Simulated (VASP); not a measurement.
# Ta (Im-3m) in VASP: notebook

Runs on Ta. Level: r2SCAN. Tasks: single point.

Program: VASP 6.6.1. These are calculated values, not measurements. Logs are shortened: lines on timing, memory, paths and dates and some standing lists are left out, and cuts for length are marked.

### Step 1. The cell of the first run

It takes space group Im-3m (No. 229, cubic). Conventional cell: a = 3.234 Å, b = 3.234 Å, c = 3.234 Å, α = 90.00°, β = 90.00°, γ = 90.00°. Ta (site symmetry m-3m) has 14 Ta at 2.80 to 3.23 Å within 3.7 Å.

### Step 2. Single point, r2SCAN

File POSCAR:

```
Ta
1.0
   -1.6168098774      1.6168098774      1.6168098774
    1.6168098774     -1.6168098774      1.6168098774
    1.6168098774      1.6168098774     -1.6168098774
Ta
1
Direct
    0.0000000000      0.0000000000      0.0000000000
```

File INCAR.step1:

```
SYSTEM = Ta
PREC = Accurate
ENCUT = 520
ISMEAR = -1
SIGMA = 0.08
LREAL = .FALSE.
LASPH = .TRUE.
NELM = 60
NBANDS = 12
GGA = PE
ALGO = Normal
EDIFF = 1E-4
LWAVE = .TRUE.
LCHARG = .FALSE.
```

File INCAR.step2:

```
SYSTEM = Ta
PREC = Accurate
ENCUT = 520
EDIFF = 1E-7
ISMEAR = -1
SIGMA = 0.08
LREAL = .FALSE.
LASPH = .TRUE.
NELM = 60
ALGO = Normal
ISIF = 2
LWAVE = .FALSE.
LCHARG = .FALSE.
METAGGA = R2SCAN
LMIXTAU = .TRUE.
NBANDS = 12
ISTART = 1
```

File KPOINTS:

```
Automatic mesh
0
G
  24 24 24
  0 0 0
```

Potentials or basis: VASP PAW PBE potentials, release 64 (Ta_pv).

Command:

```bash
$ cat potpaw_PBE.64/Ta_pv/POTCAR > POTCAR
$ cp INCAR.step1 INCAR
$ mpirun -np 1 vasp_std > vasp.out
$ cp INCAR.step2 INCAR
$ mpirun -np 1 vasp_std > vasp.out
```

OUTCAR:

```text
SYSTEM = Ta
   PREC = Accurate
   ENCUT = 520
   EDIFF = 1E-7
   ISMEAR = -1
   LREAL = .FALSE.
   LASPH = .TRUE.
   NELM = 60
   ISIF = 2
   METAGGA = R2SCAN
   ISTART = 1

 ion  position               nearest neighbor table
   1  0.000  0.000  0.000-

  LATTYP: Found a body centered cubic cell.
 ALAT       =     3.2336197548

  Lattice vectors:

 A1 = (  -1.6168098774,   1.6168098774,   1.6168098774)
 A2 = (   1.6168098774,  -1.6168098774,   1.6168098774)
 A3 = (   1.6168098774,   1.6168098774,  -1.6168098774)

Analysis of symmetry for initial positions (statically):
=====================================================================
 Subroutine PRICEL returns:
 Original cell was already a primitive cell.

 Routine SETGRP: Setting up the symmetry group for a
 body centered cubic supercell.

 Subroutine GETGRP returns: Found 48 space group operations
 (whereof 48 operations were pure point group operations)
 out of a pool of 48 trial point group operations.

The static configuration has the point symmetry O_h .

Analysis of symmetry for dynamics (positions and initial velocities):
=====================================================================
 Subroutine PRICEL returns:
 Original cell was already a primitive cell.

 Routine SETGRP: Setting up the symmetry group for a
 body centered cubic supercell.

 Subroutine GETGRP returns: Found 48 space group operations
 (whereof 48 operations were pure point group operations)
 out of a pool of 48 trial point group operations.

The dynamic configuration has the point symmetry O_h .

 Subroutine INISYM returns: Found 48 space group operations
 (whereof 48 operations are pure point group operations),
 and found     1 'primitive' translations

----------------------------------------------------------------------------------------

                                     Primitive cell

  volume of cell :      16.9058

  direct lattice vectors                    reciprocal lattice vectors
    -1.616809877  1.616809877  1.616809877     0.000000000  0.309250956  0.309250956
     1.616809877 -1.616809877  1.616809877     0.309250956  0.000000000  0.309250956
     1.616809877  1.616809877 -1.616809877     0.309250956  0.309250956  0.000000000

  length of vectors
     2.800396854  2.800396854  2.800396854     0.437346896  0.437346896  0.437346896

  position of ions in fractional coordinates (direct lattice)
     0.000000000  0.000000000  0.000000000

  ion indices of the primitive-cell ions
   primitive index   ion index
                 1           1

----------------------------------------------------------------------------------------

 KPOINTS: Automatic mesh

Automatic generation of k-mesh.
 Grid dimensions read from file:
 generate k-points for:   24   24   24

 Generating k-lattice:

  Cartesian coordinates                     Fractional coordinates (reciprocal lattice)
     0.000000000  0.012885456  0.012885456     0.041666667  0.000000000  0.000000000
     0.012885456  0.000000000  0.012885456     0.000000000  0.041666667  0.000000000
     0.012885456  0.012885456  0.000000000     0.000000000  0.000000000  0.041666667

  Length of vectors
     0.018222787  0.018222787  0.018222787

  Shift w.r.t. Gamma in fractional coordinates (k-lattice)
     0.000000000  0.000000000  0.000000000

 Subroutine IBZKPT returns following result:
 ===========================================

 Found    413 irreducible k-points:

 Following reciprocal coordinates:
            Coordinates               Weight
  0.000000  0.000000  0.000000      1.000000
  0.041667  0.000000  0.000000     12.000000
  0.083333  0.000000  0.000000     12.000000
  0.125000  0.000000  0.000000     12.000000
  0.166667  0.000000  0.000000     12.000000
  0.208333  0.000000  0.000000     12.000000
[... 16 lines left out ...]
  0.416667  0.041667 -0.000000     48.000000
  0.458333  0.041667 -0.000000     48.000000
 [... further k-points ...]
   k-points           NKPTS =    413   k-points in BZ     NKDIM =    413   number of bands    NBANDS=     12
   number of dos      NEDOS =    301   number of ions     NIONS =      1
   total plane-waves  NPLWV =  13824
   dimension x,y,z NGX =    24 NGY =   24 NGZ =   24
   dimension x,y,z NGXF=    48 NGYF=   48 NGZF=   48
   ions per type =               1
   NGX,Y,Z   is equivalent  to a cutoff of  14.25, 14.25, 14.25 a.u.
   NGXF,Y,Z  is equivalent  to a cutoff of  28.50, 28.50, 28.50 a.u.
 SYSTEM =  Ta
   PREC   = accura    normal or accurate (medium, high low for compatibility)
   ISTART =      1    job   : 0-new  1-cont  2-samecut
   ICHARG =      0    charge: 1-file 2-atom 10-const
   ISPIN  =      1    spin polarized calculation?
   LNONCOLLINEAR =      F non collinear calculations
   LSORBIT =      F    spin-orbit coupling
   LASPH  =      T    aspherical Exc in radial PAW
   ENCUT  =  520.0 eV  38.22 Ry    6.18 a.u.   5.21  5.21  5.21*2*pi/ulx,y,z
   NELM   =     60;   NELMIN=  2; NELMDL=  0     # of ELM steps
   EDIFF  = 0.1E-06   stopping-criterion for ELM
   LREAL  =      F    real-space projection
   EDIFFG = 0.1E-05   stopping-criterion for IOM
   NSW    =      0    number of steps for IOM
   IBRION =     -1    ionic relax: 0-MD 1-quasi-New 2-CG
   NFREE  =      0    steps in history (QN), initial steepest desc. (CG)
   ISIF   =      2    stress and relaxation
   ISYM   =      2    0-nonsym 1-usesym 2-fastsym
   POTIM  = 0.5000    time-step for ionic-motion
   TEBEG  =    0.0;   TEEND  =   0.0 temperature during run
   PSTRESS=    0.0 pullay stress
   NELECT =      11.0000    total number of electrons
   NUPDOWN=      -1.0000    fix difference up-down
   EMIN   =  10.00;   EMAX   =-10.00  energy-range for DOS
   EFERMI =   0.00;   METHOD = LEGACY
   ISMEAR =    -1;   SIGMA  =   0.08  broadening in eV -4-tet -1-fermi 0-gaus
   EFERMI_NEDOS =   21; number of points for ismear=-14 and -15
   IALGO  =     38    algorithm
   IMIX   =      4    mixing-type and parameters
     AMIX     =   0.40;   BMIX     =  1.00
     AMIX_MAG =   1.60;   BMIX_MAG =  1.00
  volume/ion in A,a.u.               =      16.91       114.09
  Fermi-wavevector in a.u.,A,eV,Ry     =   1.418600  2.680766 27.380737  2.012427
  Thomas-Fermi vector in A             =   2.539709
   LORBIT       =      0    0 simple, 1 ext, 2 COOP (PROOUT), +10 PAW based schemes
   METAGGA = R2SCAN    functional components
   LHFCALC =     F    Hartree Fock is set to
   AEXX    =    0.0000 exact exchange contribution
   IVDW    =     0    specifies the selected vdW correction
   LEPSILON=     F    determine dielectric tensor
   LRPA    =     F    only Hartree local field effects (RPA)
 non-spin polarized calculation
  energy-cutoff  :      520.00
  volume of cell :       16.91
 maximum number of plane-waves:       470
 NGX is ok and might be reduce to    24

 number of electron      10.9999998 magnetization

 Free energy of the ion-electron system (eV)
  ---------------------------------------------------
  ext. energy  EPLUGINS =         0.00000000
  ---------------------------------------------------
  free energy    TOTEN  =       -48.53573468 eV

  energy without entropy =      -48.51146439  energy(sigma->0) =      -48.52359953

 E-fermi :   5.8444     XC(G=0): -14.1437

 val. band max:        5.8384782915   @ k =  -0.2083   0.2083   0.0833
 cond. band min:       5.8475064054   @ k =  -0.1667   0.2083   0.0417
 fundamental gap:      0.0090281139
 Fermi energy:         5.8443819222

 k-point     1 :       0.0000    0.0000    0.0000
  band No.  band energies     occupation
      1     -28.1056      2.00000
      2     -28.1056      2.00000
      3     -28.1056      2.00000
      4      -2.7180      2.00000
      5       6.6854      0.00005
      6       6.6854      0.00005
      7       6.6854      0.00005
      8      10.4023      0.00000
      9      10.4023      0.00000
     10      18.2624      0.00000
     11      21.9335      0.00000
     12      21.9335      0.00000

 k-point     2 :       0.0417    0.0000    0.0000
  band No.  band energies     occupation
      1     -28.1343      2.00000
      2     -28.1141      2.00000
      3     -28.1058      2.00000
      4      -2.6295      2.00000
      5       6.6255      0.00011
      6       6.6685      0.00007
      7       6.7712      0.00002
      8      10.2983      0.00000
      9      10.4009      0.00000
     10      18.2624      0.00000
     11      22.0164      0.00000
     12      22.0878      0.00000

 k-point     3 :       0.0833    0.0000    0.0000
  band No.  band energies     occupation
      1     -28.2176      2.00000
      2     -28.1390      2.00000
      3     -28.1064      2.00000
      4      -2.3696      2.00000
      5       6.4549      0.00097
      6       6.6055      0.00015
      7       7.0268      0.00000
      8      10.0444      0.00000
      9      10.3999      0.00000
     10      18.2624      0.00000
     11      22.2451      0.00000
     12      22.5411      0.00000

 k-point     4 :       0.1250    0.0000    0.0000
  band No.  band energies     occupation
      1     -28.3483      2.00000
      2     -28.1783      2.00000
      3     -28.1074      2.00000
      4      -1.9557      2.00000
      5       6.1969      0.02411
      6       6.4669      0.00083
      7       7.4479      0.00000
      8       9.7746      0.00000
      9      10.4081      0.00000
     10      18.2624      0.00000
     11      22.5512      0.00000
     12      23.2678      0.00000

 k-point     5 :       0.1667    0.0000    0.0000
  band No.  band energies     occupation
      1     -28.5149      2.00000
      2     -28.2291      2.00000
      3     -28.1087      2.00000
      4      -1.4180      2.00000
      5       5.8822      0.76800
      6       6.2374      0.01459
      7       8.0262      0.00000
      8       9.6125      0.00000
      9      10.4370      0.00000
     10      18.2624      0.00000
     11      22.7912      0.00000
     12      24.2335      0.00000
[... 228 lines left out ...]
      1     -29.3447      2.00000
      2     -28.4987      2.00000
      3     -28.1269      2.00000
      4       0.9193      2.00000
      5       4.4944      2.00000
      6       5.9947      0.26493
      7      10.1548      0.00000
      8      11.0795      0.00000
      9      12.2095      0.00000
     10      18.2616      0.00000
     11      20.3150      0.00000
     12      21.5817      0.00000

 k-point    22 :       0.3750    0.0417    0.0000
  band No.  band energies     occupation
      1     -29.4720      2.00000
      2     -28.5430      2.00000
      3     -28.1283      2.00000
      4       1.0346      2.00000
      5       4.2996      2.00000
      6       6.5242      0.00041
      7      10.3017      0.00000
      8      11.2520      0.00000
      9      13.2187      0.00000
     10      18.2608      0.00000
     11      19.6170      0.00000
     12      20.5298      0.00000

 k-point    23 :       0.4167    0.0417   -0.0000
  band No.  band energies     occupation
      1     -29.5608      2.00000
      2     -28.5741      2.00000
      3     -28.1292      2.00000
      4       1.0567      2.00000
      5       4.1663      2.00000
      6       7.0909      0.00000
      7      10.3331      0.00000
      8      11.4128      0.00000
      9      14.0735      0.00000
     10      18.2595      0.00000
     11      19.1137      0.00000
     12      19.7299      0.00000

 k-point    24 :       0.4583    0.0417   -0.0000
  band No.  band energies     occupation
      1     -29.6063      2.00000
      2     -28.5901      2.00000
      3     -28.1297      2.00000
      4       1.0512      2.00000
      5       4.0987      2.00000
      6       7.4747      0.00000
      7      10.2937      0.00000
      8      11.5159      0.00000
      9      14.5884      0.00000
     10      18.2579      0.00000
     11      18.8490      0.00000
     12      19.2943      0.00000

 [... further k-points ...]

------------------------ aborting loop because EDIFF is reached ----------------------------------------

  FORCE on cell =-STRESS in cart. coord.  units (eV):
  Direction    XX          YY          ZZ          XY          YZ          ZX
  --------------------------------------------------------------------------------------
  -------------------------------------------------------------------------------------
  Total        1.6730951      1.6730951      1.6730951      0.0000000     -0.0000000      0.0000000
  in kB      158.5602588    158.5602588    158.5602588      0.0000000     -0.0000000      0.0000000
  external PRESSURE =     158.5602588 kB  Pullay stress =       0.0000000 kB

 VOLUME and BASIS-vectors are now :
 -----------------------------------------------------------------------------
  energy-cutoff  :      520.00
  volume of cell :       16.91
      direct lattice vectors                 reciprocal lattice vectors
    -1.616809877  1.616809877  1.616809877     0.000000000  0.309250956  0.309250956
     1.616809877 -1.616809877  1.616809877     0.309250956  0.000000000  0.309250956
     1.616809877  1.616809877 -1.616809877     0.309250956  0.309250956  0.000000000

 POSITION                                       TOTAL-FORCE (eV/Angst)
 -----------------------------------------------------------------------------------
      0.00000      0.00000      0.00000        -0.000000     -0.000000     -0.000000
 -----------------------------------------------------------------------------------
    total drift:                               -0.000000      0.000000      0.000000

  FREE ENERGIE OF THE ION-ELECTRON SYSTEM (eV)
  ---------------------------------------------------
  free  energy   TOTEN  =       -48.5357346825 eV

  energy  without entropy=      -48.5114643857  energy(sigma->0) =      -48.52359953
```

Run time: 9.5 min. Hardware: 1 thread of AMD EPYC 7R43 (Zen 3), shared host; peak memory 0.18 GiB.

Results:

```yaml
Free_energy: -48.5357 eV
Pressure: 15.9 GPa
Band_gap_on_the_k_mesh: zero (an odd number of electrons rules out a gap without spin polarisation)
```

Caveat: the cell stands under pressure; the PAW data sets were made with another functional, which shifts forces and pressure a little; spin-orbit coupling is left out, which moves the levels of the heavy elements.

(Part 1 of 2 ends here.)
